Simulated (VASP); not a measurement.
Write the native input for VASP 6.6.1 that does the following.

| Quantity | Value |
| --- | --- |
| Task | single point |
| Functional | PBEsol |
| Dispersion | D3(BJ) |
| Potentials or basis | VASP PAW PBE potentials, release 64 (Ir) |
| Cutoff | 500 eV |
| k mesh | 10 × 10 × 10 |
| Occupations | methfessel-paxton, width 0.05 eV |
| Spin | no spin polarisation |
| Dipole correction | no |
| Further INCAR settings | ALGO = Normal; EDIFF = 1e-06; NBANDS = 10 |

The structure of Ir lies in POSCAR:

```
Ir
1.0
    0.0000000000      1.9016535187      1.9016535187
    1.9016535187      0.0000000000      1.9016535187
    1.9016535187      1.9016535187      0.0000000000
Ir
1
Direct
    0.0000000000      0.0000000000      0.0000000000
```

The input as run:

INCAR

```
SYSTEM = Ir
  ALGO = Normal
  EDIFF = 1E-6
  ENCUT = 500
  GGA = PS
  GGA_COMPAT = .FALSE.
  ISIF = 2
  ISMEAR = 1
  IVDW = 12
  LASPH = .TRUE.
  LCHARG = .FALSE.
  LREAL = .FALSE.
  LWAVE = .FALSE.
  NBANDS = 10
  NELM = 120
  PREC = Accurate
  SIGMA = 0.05
```

KPOINTS

```
k-points
0
G
  10 10 10
  0 0 0
```

Potentials or basis: VASP PAW PBE potentials, release 64 (Ir).

Run with:

```sh
$ cat potpaw_PBE.64/Ir/POTCAR > POTCAR
$ mpirun -np 1 vasp_std > vasp.out
```

It gave:

The pressure is 1.2 GPa. The band gap on the k mesh is zero (an odd number of electrons rules out a gap without spin polarisation) and the dispersion energy per atom is -0.735 eV.

Caveat: the PAW data sets were made with another functional, which shifts forces and pressure a little; spin-orbit coupling is left out, which moves the levels of the heavy elements.

It took 6.1 s on 1 thread of Intel Xeon 8481C, on a shared host, peak memory 0.14 GiB.
